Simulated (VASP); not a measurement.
# Ta (Fd-3m) in VASP: further runs, part 2 of 3

VASP 6.6.1. The steps go on from the part before.

## Step 3: Electric field gradients, PBE (volume scaled by 0.975)

File INCAR:

```
SYSTEM = Ta
PREC = Accurate
ENCUT = 520
EDIFF = 1E-8
ISMEAR = -1
SIGMA = 0.03
LREAL = .False.
LASPH = .True.
NELM = 80
ALGO = Normal
ISIF = 2
LWAVE = .False.
LCHARG = .False.
GGA = PE
LEFG = .True.
NBANDS = 18
```

File KPOINTS:

```
Automatic mesh
0
Gamma
  9 9 9
  0 0 0
```

File POSCAR:

```
Ta
1.0
    0.0000000000      3.0276405223      3.0276405223
    3.0276405223      0.0000000000      3.0276405223
    3.0276405223      3.0276405223      0.0000000000
Ta
2
Direct
    0.0000000000      0.0000000000      0.0000000000
    0.2500000000      0.2500000000      0.2500000000
```

Potentials or basis: VASP PAW PBE potentials, release 64 (Ta_pv).

Command:

```bash
cat potpaw_PBE.64/Ta_pv/POTCAR > POTCAR
mpirun -np 1 vasp_std > vasp.out
```

OUTCAR:

```text
SYSTEM = Ta
   PREC = Accurate
   ENCUT = 520
   EDIFF = 1E-8
   ISMEAR = -1
   LREAL = .False.
   LASPH = .True.
   NELM = 80
   ISIF = 2
   GGA = PE

 ion  position               nearest neighbor table
   1  0.000  0.000  0.000-   2 2.62   2 2.62   2 2.62   2 2.62
   2  0.250  0.250  0.250-   1 2.62   1 2.62   1 2.62   1 2.62

  LATTYP: Found a face centered cubic cell.
 ALAT       =     6.0552810446

  Lattice vectors:

 A1 = (   0.0000000000,   3.0276405223,   3.0276405223)
 A2 = (   3.0276405223,   0.0000000000,   3.0276405223)
 A3 = (   3.0276405223,   3.0276405223,   0.0000000000)

Analysis of symmetry for initial positions (statically):
=====================================================================
 Subroutine PRICEL returns:
 Original cell was already a primitive cell.

 Routine SETGRP: Setting up the symmetry group for a
 face centered cubic supercell.

 Subroutine GETGRP returns: Found 48 space group operations
 (whereof 24 operations were pure point group operations)
 out of a pool of 48 trial point group operations.

The static configuration has the point symmetry T_d .
 The point group associated with its full space group is O_h .

Analysis of symmetry for dynamics (positions and initial velocities):
=====================================================================
 Subroutine PRICEL returns:
 Original cell was already a primitive cell.

 Routine SETGRP: Setting up the symmetry group for a
 face centered cubic supercell.

 Subroutine GETGRP returns: Found 48 space group operations
 (whereof 24 operations were pure point group operations)
 out of a pool of 48 trial point group operations.

The dynamic configuration has the point symmetry T_d .
 The point group associated with its full space group is O_h .

 Subroutine INISYM returns: Found 48 space group operations
 (whereof 24 operations are pure point group operations),
 and found     1 'primitive' translations

----------------------------------------------------------------------------------------

                                     Primitive cell

  volume of cell :      55.5064

  direct lattice vectors                    reciprocal lattice vectors
     0.000000000  3.027640522  3.027640522    -0.165145101  0.165145101  0.165145101
     3.027640522  0.000000000  3.027640522     0.165145101 -0.165145101  0.165145101
     3.027640522  3.027640522  0.000000000     0.165145101  0.165145101 -0.165145101

  length of vectors
     4.281730289  4.281730289  4.281730289     0.286039706  0.286039706  0.286039706

  position of ions in fractional coordinates (direct lattice)
     0.000000000  0.000000000  0.000000000
     0.250000000  0.250000000  0.250000000

  ion indices of the primitive-cell ions
   primitive index   ion index
                 1           1
                 2           2

----------------------------------------------------------------------------------------

 KPOINTS: Automatic mesh

Automatic generation of k-mesh.
[... 66 lines left out ...]
   EDIFF  = 0.1E-07   stopping-criterion for ELM
   LREAL  =      F    real-space projection
   EDIFFG = 0.1E-06   stopping-criterion for IOM
   NSW    =      0    number of steps for IOM
   IBRION =     -1    ionic relax: 0-MD 1-quasi-New 2-CG
   NFREE  =      0    steps in history (QN), initial steepest desc. (CG)
   ISIF   =      2    stress and relaxation
   ISYM   =      2    0-nonsym 1-usesym 2-fastsym
   POTIM  = 0.5000    time-step for ionic-motion
   TEBEG  =    0.0;   TEEND  =   0.0 temperature during run
   PSTRESS=    0.0 pullay stress
   NELECT =      22.0000    total number of electrons
   NUPDOWN=      -1.0000    fix difference up-down
   EMIN   =  10.00;   EMAX   =-10.00  energy-range for DOS
   EFERMI =   0.00;   METHOD = LEGACY
   ISMEAR =    -1;   SIGMA  =   0.03  broadening in eV -4-tet -1-fermi 0-gaus
   EFERMI_NEDOS =   21; number of points for ismear=-14 and -15
   IALGO  =     38    algorithm
   IMIX   =      4    mixing-type and parameters
     AMIX     =   0.40;   BMIX     =  1.00
     AMIX_MAG =   1.60;   BMIX_MAG =  1.00
  volume/ion in A,a.u.               =      27.75       187.29
  Fermi-wavevector in a.u.,A,eV,Ry     =   1.202545  2.272481 19.675589  1.446115
  Thomas-Fermi vector in A             =   2.338324
   LORBIT       =      0    0 simple, 1 ext, 2 COOP (PROOUT), +10 PAW based schemes
   GGA     = PE    functional components
   LHFCALC =     F    Hartree Fock is set to
   AEXX    =    0.0000 exact exchange contribution
   IVDW    =     0    specifies the selected vdW correction
   LEPSILON=     F    determine dielectric tensor
   LRPA    =     F    only Hartree local field effects (RPA)
 non-spin polarized calculation
  energy-cutoff  :      520.00
  volume of cell :       55.51
 maximum number of plane-waves:      1516
   NGX = 15   NGY = 15   NGZ = 15

 number of electron      21.9999999 magnetization

 Free energy of the ion-electron system (eV)
  ---------------------------------------------------
  ext. energy  EPLUGINS =         0.00000000
  ---------------------------------------------------
  free energy    TOTEN  =       -17.85607636 eV

  energy without entropy =      -17.84416302  energy(sigma->0) =      -17.85011969

 E-fermi :   2.1335     XC(G=0): -10.1154

 val. band max:        2.0757830413   @ k =  -0.4444   0.1111   0.0000
 cond. band min:       2.1338814439   @ k =  -0.4444   0.4444   0.1111
 fundamental gap:      0.0580984026
 Fermi energy:         2.1335344703

 k-point     1 :       0.0000    0.0000    0.0000
  band No.  band energies     occupation
      1     -31.9891      2.00000
      2     -31.9891      2.00000
      3     -31.9891      2.00000
      4     -31.1409      2.00000
      5     -31.1409      2.00000
      6     -31.1409      2.00000
[... 481 lines left out ...]
      5     -30.9449      2.00000
      6     -30.9449      2.00000
[... 10 lines left out ...]
     17       7.8417      0.00000
     18       7.8419      0.00000

 [... further k-points ...]
[... 5 lines left out ...]
  --------------------------------------------------------------------------------------
  -------------------------------------------------------------------------------------
  Total        0.6679317      0.6679317      0.6679317     -0.0000000      0.0000000      0.0000000
  in kB       19.2796751     19.2796751     19.2796751     -0.0000000      0.0000000      0.0000000
  external PRESSURE =      19.2796751 kB  Pullay stress =       0.0000000 kB

 VOLUME and BASIS-vectors are now :
 -----------------------------------------------------------------------------
  energy-cutoff  :      520.00
  volume of cell :       55.51
      direct lattice vectors                 reciprocal lattice vectors
     0.000000000  3.027640522  3.027640522    -0.165145101  0.165145101  0.165145101
     3.027640522  0.000000000  3.027640522     0.165145101 -0.165145101  0.165145101
     3.027640522  3.027640522  0.000000000     0.165145101  0.165145101 -0.165145101

 POSITION                                       TOTAL-FORCE (eV/Angst)
 -----------------------------------------------------------------------------------
      0.00000      0.00000      0.00000        -0.000000     -0.000000     -0.000000
      1.51382      1.51382      1.51382         0.000000      0.000000      0.000000
 -----------------------------------------------------------------------------------
    total drift:                               -0.000000      0.000000      0.000000

  FREE ENERGIE OF THE ION-ELECTRON SYSTEM (eV)
  ---------------------------------------------------
  free  energy   TOTEN  =       -17.8560763595 eV

  energy  without entropy=      -17.8441630240  energy(sigma->0) =      -17.85011969

 Electric field gradients (V/A^2)
---------------------------------------------------------------------
 ion       V_xx      V_yy      V_zz      V_xy      V_xz      V_yz
---------------------------------------------------------------------
   1      -0.000    -0.000     0.000    -0.001    -0.001    -0.001
   2      -0.000    -0.000     0.000    -0.001    -0.001    -0.001
---------------------------------------------------------------------

 Electric field gradients after diagonalization (V/A^2)
 (convention: |V_zz| > |V_xx| > |V_yy|)
----------------------------------------------------------------------
 ion       V_xx      V_yy      V_zz     asymmetry (V_yy - V_xx)/ V_zz
----------------------------------------------------------------------
   1       0.001     0.001    -0.001       0.000
   2       0.001     0.001    -0.001       0.000
----------------------------------------------------------------------

           NMR quadrupolar parameters

 Cq : quadrupolar parameter    Cq=e*Q*V_zz/h
 eta: asymmetry parameters     (V_yy - V_xx)/ V_zz
 Q  : nuclear electric quadrupole moment in mb (millibarn)
----------------------------------------------------------------------
 ion       Cq(MHz)       eta       Q (mb)
----------------------------------------------------------------------
   1      -0.000       0.000       1.000
   2      -0.000       0.000       1.000
----------------------------------------------------------------------
```

stdout:

```text
POSCAR found type information on POSCAR Ta
 POSCAR found :  1 types and       2 ions
 scaLAPACK will be used
 LDA part: xc-table for (Slater+PW92), standard interpolation
 POSCAR, INCAR and KPOINTS ok, starting setup
 FFT: planning ... GRIDC
 FFT: planning ... GRID_SOFT
 FFT: planning ... GRID
 WAVECAR not read
 entering main loop
ion   1

ion   2
```

It took 43 s on 1 thread of Intel Xeon 8259CL, shared host; peak memory 0.18 GiB.

Results:

```
Free energy            : -17.8561 eV
Pressure               : 1.9 GPa
Band gap on the k mesh : zero (band 11 reaches 2.49 eV, above the bottom of band 12 at 1.85 eV)
```

Levels at points of the mesh, in eV from the Fermi level:
```csv
k point,band 8,band 9,band 10,band 11,band 12,band 13,band 14,band 15
"(0.00, 0.00, 0.00)",-1.00,-1.00,-0.29,-0.29,-0.29,2.06,2.06,2.06
```

Caveat: without QUAD_EFG the Cq values of the log hold for a quadrupole moment of 1 mb, not for the nuclei; spin-orbit coupling is left out, which moves the levels of the heavy elements.

(Part 2 of 3 ends here.)
